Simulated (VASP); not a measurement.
# Cd7Te8 (a cell with a defect) in VASP: single point with PBE

Aim: the single point of Cd7Te8 (a cell with a defect) with PBE.

Everything below comes from runs of VASP 6.6.1. Logs are shortened: lines on timing, memory, paths and dates and some standing lists are left out, and cuts for length are marked.

## Step 1: The cell of the first run

The cell holds a defect, 15 atoms: a = 9.358 Å, b = 9.358 Å, c = 9.358 Å, α = 60.00°, β = 60.00°, γ = 60.00°.

## Step 2: Single point, PBE, collinear spin (atoms taken out, then relaxed in part)

INCAR reads:

```
SYSTEM = Cd7Te8
PREC = Accurate
ENCUT = 400
EDIFF = 1E-6
ISMEAR = 0
SIGMA = 0.01
LREAL = .False.
LASPH = .True.
NELM = 200
ALGO = Normal
ISIF = 2
LWAVE = .False.
LCHARG = .False.
ISPIN = 2
MAGMOM = 0 0 0 0 0 0 0 0.5 0.5 0 0.5 0 0.5 0 0
LORBIT = 11
GGA = PE
NELECT = 134.0
NBANDS = 83
GGA_COMPAT = .False.
KPAR = 4
```

KPOINTS reads:

```
regular mesh
0
Gamma
  3 3 3
  0 0 0
```

POSCAR reads:

```
Cd7Te8
1.0
    0.0000000000      6.6173732816     -6.6173732816
    6.6173732816      6.6173732816      0.0000000000
    6.6173732816      0.0000000000     -6.6173732816
Cd Te
7 8
Direct
    0.4867207981      0.5152335457      0.4853253859
    0.0154378919     -0.0134868041      0.4852215215
    0.0150890793      0.5151868727      0.4854905072
    0.4868468339     -0.0132922842      0.0139349071
    0.4867599275      0.5151592797      0.0139588123
    0.0154837812     -0.0133576383      0.0137679289
    0.0010236009      0.5010257153     -0.0002931983
    0.3842351311      0.3508865174      0.3830619068
    0.3845209085      0.8843181064      0.3830155372
    0.8747145138      0.3745743881      0.3785728200
    0.8508884569      0.8843396086      0.3828640993
    0.3799201087      0.3746963226      0.8733375945
    0.3845814226      0.8842575050      0.8495583935
    0.8747487357      0.3746547518      0.8734258010
    0.8748177431      0.8798831954      0.8732565225
```

Potentials or basis: VASP PAW PBE potentials, release 64 (Cd, Te).

On the command line:

```bash
cat potpaw_PBE.64/Cd/POTCAR potpaw_PBE.64/Te/POTCAR > POTCAR
mpirun -np 4 vasp_std > vasp.out
```

OUTCAR:

```text
SYSTEM = Cd7Te8
   PREC = Accurate
   ENCUT = 400
   EDIFF = 1E-6
   ISMEAR = 0
   LREAL = .False.
   LASPH = .True.
   NELM = 200
   ISIF = 2
   ISPIN = 2
   LORBIT = 11
   GGA = PE
   NELECT = 134.0

 ion  position               nearest neighbor table
   1  0.487  0.515  0.485-   8 2.84   9 2.84  10 2.97  12 2.97
   2  0.015  0.987  0.485-  11 2.84   9 2.84  15 2.97  10 2.97
   3  0.015  0.515  0.485-  11 2.84   8 2.84  10 2.97  14 2.97
   4  0.487  0.987  0.014-   9 2.84  13 2.84  15 2.97  12 2.97
   5  0.487  0.515  0.014-   8 2.84  13 2.84  12 2.97  14 2.97
   6  0.015  0.987  0.014-  13 2.84  11 2.84  15 2.97  14 2.97
   7  0.001  0.501  1.000-  15 2.89  10 2.89  12 2.90  14 2.90
   8  0.384  0.351  0.383-   5 2.84   1 2.84   3 2.84
   9  0.385  0.884  0.383-   4 2.84   1 2.84   2 2.84
  10  0.875  0.375  0.379-   7 2.89   3 2.97   1 2.97   2 2.97
  11  0.851  0.884  0.383-   2 2.84   6 2.84   3 2.84
  12  0.380  0.375  0.873-   7 2.90   5 2.97   4 2.97   1 2.97
  13  0.385  0.884  0.850-   6 2.84   4 2.84   5 2.84
  14  0.875  0.375  0.873-   7 2.90   3 2.97   5 2.97   6 2.97
  15  0.875  0.880  0.873-   7 2.89   6 2.97   4 2.97   2 2.97

  LATTYP: Found a face centered cubic cell.
 ALAT       =    13.2347465632

  Lattice vectors:

 A1 = (   0.0000000000,   6.6173732816,  -6.6173732816)
 A2 = (   6.6173732816,   6.6173732816,   0.0000000000)
 A3 = (   6.6173732816,   0.0000000000,  -6.6173732816)

Analysis of symmetry for initial positions (statically):
=====================================================================
 Subroutine PRICEL returns:
 Original cell was already a primitive cell.

 Routine SETGRP: Setting up the symmetry group for a
 face centered cubic supercell.

 Subroutine GETGRP returns: Found  1 space group operations
 (whereof  1 operations were pure point group operations)
 out of a pool of 48 trial point group operations.

The static configuration has the point symmetry C_1 .

Analysis of symmetry for dynamics (positions and initial velocities):
=====================================================================
 Subroutine PRICEL returns:
 Original cell was already a primitive cell.

 Routine SETGRP: Setting up the symmetry group for a
 face centered cubic supercell.

 Subroutine GETGRP returns: Found  1 space group operations
 (whereof  1 operations were pure point group operations)
 out of a pool of 48 trial point group operations.

The dynamic configuration has the point symmetry C_1 .

Analysis of structural, dynamic, and magnetic symmetry:
=====================================================================
 Subroutine PRICEL returns:
 Original cell was already a primitive cell.

 Routine SETGRP: Setting up the symmetry group for a
 face centered cubic supercell.

 Subroutine GETGRP returns: Found  1 space group operations
 (whereof  1 operations were pure point group operations)
 out of a pool of 48 trial point group operations.

The overall configuration has the point symmetry C_1 .

 Subroutine INISYM returns: Found  1 space group operations
 (whereof  1 operations are pure point group operations),
 and found     1 'primitive' translations

----------------------------------------------------------------------------------------

                                     Primitive cell

  volume of cell :     579.5446

  direct lattice vectors                    reciprocal lattice vectors
     0.000000000  6.617373282 -6.617373282    -0.075558681  0.075558681 -0.075558681
     6.617373282  6.617373282  0.000000000     0.075558681  0.075558681  0.075558681
     6.617373282  0.000000000 -6.617373282     0.075558681 -0.075558681 -0.075558681

  length of vectors
     9.358379042  9.358379042  9.358379042     0.130871475  0.130871475  0.130871475

  position of ions in fractional coordinates (direct lattice)
     0.486720798  0.515233546  0.485325386
     0.015437892  0.986513196  0.485221522
     0.015089079  0.515186873  0.485490507
     0.486846834  0.986707716  0.013934907
[... 89 lines left out ...]
   NELM   =    200;   NELMIN=  2; NELMDL= -5     # of ELM steps
   EDIFF  = 0.1E-05   stopping-criterion for ELM
   LREAL  =      F    real-space projection
[... 7 lines left out ...]
   TEBEG  =    0.0;   TEEND  =   0.0 temperature during run
   PSTRESS=    0.0 pullay stress
   NELECT =     134.0000    total number of electrons
   NUPDOWN=      -1.0000    fix difference up-down
   EMIN   =  10.00;   EMAX   =-10.00  energy-range for DOS
   EFERMI =   0.00;   METHOD = LEGACY
   ISMEAR =     0;   SIGMA  =   0.01  broadening in eV -4-tet -1-fermi 0-gaus
   EFERMI_NEDOS =   21; number of points for ismear=-14 and -15
   IALGO  =     38    algorithm
   IMIX   =      4    mixing-type and parameters
     AMIX     =   0.40;   BMIX     =  1.00
     AMIX_MAG =   1.60;   BMIX_MAG =  1.00
  volume/ion in A,a.u.               =      38.64       260.73
  Fermi-wavevector in a.u.,A,eV,Ry     =   1.004803  1.898802 13.736830  1.009628
  Thomas-Fermi vector in A             =   2.137442
   LORBIT       =     11    0 simple, 1 ext, 2 COOP (PROOUT), +10 PAW based schemes
   GGA     = PE    functional components
   LHFCALC =     F    Hartree Fock is set to
   AEXX    =    0.0000 exact exchange contribution
   IVDW    =     0    specifies the selected vdW correction
   LEPSILON=     F    determine dielectric tensor
   LRPA    =     F    only Hartree local field effects (RPA)
 spin polarized calculation
 Gauss-broadening in eV      SIGMA  =   0.01
  energy-cutoff  :      400.00
  volume of cell :      579.54
 maximum number of plane-waves:     10533
 NGX is ok and might be reduce to    64

 number of electron     133.9999983 magnetization      -0.0000801

 number of electron     133.9999983 magnetization       0.0002230

 Free energy of the ion-electron system (eV)
  ---------------------------------------------------
  ext. energy  EPLUGINS =         0.00000000
  ---------------------------------------------------
  free energy    TOTEN  =       -32.24091680 eV

  energy without entropy =      -32.24091680  energy(sigma->0) =      -32.24091680

 E-fermi :   1.7203     XC(G=0):  -8.1852

 val. band max:        1.6354624029   @ k =   0.0000   0.0000   0.0000
 cond. band min:       2.3513177471   @ k =   0.0000   0.0000   0.0000
 fundamental gap:      0.7158553442
 Fermi energy:         1.7202550097

 spin component 1

 k-point     1 :       0.0000    0.0000    0.0000
  band No.  band energies     occupation
      1      -9.1245      1.00000
      2      -8.8022      1.00000
      3      -8.8020      1.00000
      4      -8.8019      1.00000
      5      -8.7680      1.00000
      6      -8.5994      1.00000
[... 1137 lines left out ...]
     78       5.7836      0.00000
     79       5.8564      0.00000
 Fermi energy:         1.7202550097

 spin component 2

 k-point     1 :       0.0000    0.0000    0.0000
  band No.  band energies     occupation
      1      -9.1245      1.00000
      2      -8.8022      1.00000
      3      -8.8020      1.00000
      4      -8.8019      1.00000
      5      -8.7680      1.00000
      6      -8.5994      1.00000
[... 1137 lines left out ...]
     78       5.7836      0.00000
     79       5.8564      0.00000
 [bands above 79 left out]

------------------------ aborting loop because EDIFF is reached ----------------------------------------

  FORCE on cell =-STRESS in cart. coord.  units (eV):
  Direction    XX          YY          ZZ          XY          YZ          ZX
  --------------------------------------------------------------------------------------
  -------------------------------------------------------------------------------------
  Total        9.2138081      9.2105503      9.2126868     -0.0000215      0.0023226     -0.0020206
  in kB       25.4719885     25.4629821     25.4688884     -0.0000595      0.0064209     -0.0055859
  external PRESSURE =      25.4679530 kB  Pullay stress =       0.0000000 kB

 VOLUME and BASIS-vectors are now :
 -----------------------------------------------------------------------------
  energy-cutoff  :      400.00
  volume of cell :      579.54
      direct lattice vectors                 reciprocal lattice vectors
     0.000000000  6.617373282 -6.617373282    -0.075558681  0.075558681 -0.075558681
     6.617373282  6.617373282  0.000000000     0.075558681  0.075558681  0.075558681
     6.617373282  0.000000000 -6.617373282     0.075558681 -0.075558681 -0.075558681

 POSITION                                       TOTAL-FORCE (eV/Angst)
 -----------------------------------------------------------------------------------
      6.62107      6.63031     -6.43239        -0.000035      0.000140     -0.011847
      9.73902      6.63028     -3.31305         0.012521      0.000395     -0.000009
      6.62186      3.50903     -3.31252         0.000026     -0.009474     -0.000276
      6.62163      9.75106     -3.31386        -0.000257      0.011470      0.000435
      3.50137      6.63007     -3.31344        -0.010998      0.000611     -0.000523
      6.62009      6.63144     -0.19357         0.001119     -0.000017      0.011219
      9.93091      3.32225     -6.62221        -0.000747     -0.000136      0.000097
      4.85681      4.86457     -5.07749        -0.015081     -0.014975     -0.016120
      8.38642      8.39638     -5.07908         0.015800      0.013038     -0.014160
      4.98386      8.26701     -8.29347         0.000727     -0.002745     -0.000991
      8.38556     11.48265     -8.16420         0.015835     -0.014186      0.013378
      8.25871      4.99358     -8.29327        -0.002246      0.000981     -0.001349
     11.47331      8.39638     -8.16676        -0.015378      0.015117      0.016515
      8.25901      8.26777    -11.56832        -0.001842     -0.001903      0.001519
     11.60118     11.61151    -11.56766         0.000556      0.001684      0.002113
 -----------------------------------------------------------------------------------
    total drift:                                0.000671      0.001785     -0.000825

  FREE ENERGIE OF THE ION-ELECTRON SYSTEM (eV)
  ---------------------------------------------------
  free  energy   TOTEN  =       -32.2409168008 eV

  energy  without entropy=      -32.2409168008  energy(sigma->0) =      -32.24091680

 total charge

# of ion       s       p       d       tot
------------------------------------------
    1        0.477   0.281   9.531  10.289
    2        0.477   0.281   9.531  10.289
    3        0.477   0.281   9.531  10.289
    4        0.477   0.281   9.531  10.289
    5        0.477   0.281   9.531  10.289
    6        0.477   0.281   9.531  10.289
    7        0.471   0.286   9.532  10.289
    8        1.371   2.031   0.017   3.419
    9        1.371   2.031   0.017   3.419
   10        1.359   2.047   0.015   3.420
   11        1.371   2.031   0.017   3.419
   12        1.359   2.047   0.015   3.420
   13        1.371   2.031   0.017   3.419
   14        1.359   2.047   0.015   3.420
   15        1.359   2.047   0.015   3.420
--------------------------------------------------
tot         14.251  18.283  66.847  99.381

 magnetization (x)

# of ion       s       p       d       tot
------------------------------------------
    1        0.000   0.000   0.000   0.000
    2        0.000   0.000   0.000   0.000
    3        0.000   0.000   0.000   0.000
    4        0.000   0.000   0.000   0.000
    5        0.000   0.000   0.000   0.000
    6        0.000   0.000   0.000   0.000
    7        0.000   0.000  -0.000   0.000
    8       -0.000  -0.000   0.000  -0.000
    9       -0.000  -0.000   0.000  -0.000
   10        0.000  -0.000  -0.000   0.000
   11       -0.000  -0.000   0.000  -0.000
   12        0.000  -0.000  -0.000   0.000
   13       -0.000  -0.000   0.000  -0.000
   14        0.000  -0.000  -0.000   0.000
   15        0.000  -0.000  -0.000   0.000
--------------------------------------------------
tot         -0.000  -0.000   0.000  -0.000
```

Run time: 4.4 min. Hardware: 4 MPI ranks of Intel Xeon 6975P-C (Granite Rapids), shared host; peak memory 1.1 GiB.

What came out:

| Quantity | Value |
| --- | --- |
| Free energy | -32.2409 eV |
| Largest force | 0.027 eV/Å |
| Net moment | 0.00 μB per cell |
| Valence electrons inside the program's atomic spheres | Cd 10.29; Te 3.42 |

Forces in eV/Å, atoms in the order of the input:
```
Cd   0.000  0.000 -0.012
Cd   0.013  0.000  0.000
Cd   0.000 -0.009  0.000
Cd   0.000  0.011  0.000
Cd  -0.011  0.001 -0.001
Cd   0.001  0.000  0.011
Cd  -0.001  0.000  0.000
Te  -0.015 -0.015 -0.016
Te   0.016  0.013 -0.014
Te   0.001 -0.003 -0.001
Te   0.016 -0.014  0.013
Te  -0.002  0.001 -0.001
Te  -0.015  0.015  0.017
Te  -0.002 -0.002  0.002
Te   0.001  0.002  0.002
```

Levels at points of the mesh, in eV from the Fermi level:
Spin up:
```
           k point  band 65  band 66  band 67  band 68  band 69  band 70
(0.00, 0.00, 0.00)    -0.09    -0.09    -0.08     0.63     1.58     1.58
```
Spin down:
```tsv
k point	band 65	band 66	band 67	band 68	band 69	band 70
(0.00, 0.00, 0.00)	-0.09	-0.08	-0.08	0.63	1.58	1.58
```

Caveat: the cell carries a net charge on a neutralising background, which shifts energy and pressure; the cell differs from its parent crystal (atoms taken out, then relaxed in part); the cell is charged against a uniform background, so pressure and absolute levels hang on convention; spin-orbit coupling is left out, which moves the levels of the heavy elements.
